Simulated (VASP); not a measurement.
AgI, 2 atoms in the cell. The structure is cubic, space group F-43m (No. 216). The conventional cell has a = 6.564 Å, b = 6.564 Å, c = 6.564 Å, α = 90.00°, β = 90.00°, γ = 90.00°. Within 3.7 Å of Ag (site symmetry -43m) lie 4 I at 2.84 Å. I (site symmetry -43m) has 4 Ag at 2.84 Å within 3.7 Å. 

```yaml
Program: VASP 6.6.1
Task: single point
Functional: r2SCAN
Dispersion: D4
Potentials_or_basis: VASP PAW PBE potentials, release 64 (Ag, I)
Cutoff: 550 eV
k_mesh: 4 × 4 × 4
Occupations: gaussian, width 0.1 eV
Spin: no spin polarisation
Dipole_correction: no
Further_INCAR_settings: ALGO = Normal; EDIFF = 1e-06; NBANDS = 16
```

Potentials or basis: VASP PAW PBE potentials, release 64 (Ag, I).

Command:

```bash
$ cat potpaw_PBE.64/Ag/POTCAR potpaw_PBE.64/I/POTCAR > POTCAR
$ cp INCAR.step1 INCAR
$ mpirun -np 1 vasp_std > vasp.out
$ cp INCAR.step2 INCAR
$ mpirun -np 1 vasp_std > vasp.out
```

Hardware: 1 thread of AMD EPYC 7R13 Processor (Zen 3) (shared host).

Question: How long does it take, and how much memory?

Answer: Run time: 56 s on 1 thread of AMD EPYC 7R13 Processor (Zen 3), on a shared host, peak memory 0.19 GiB. Counts: k points 8.
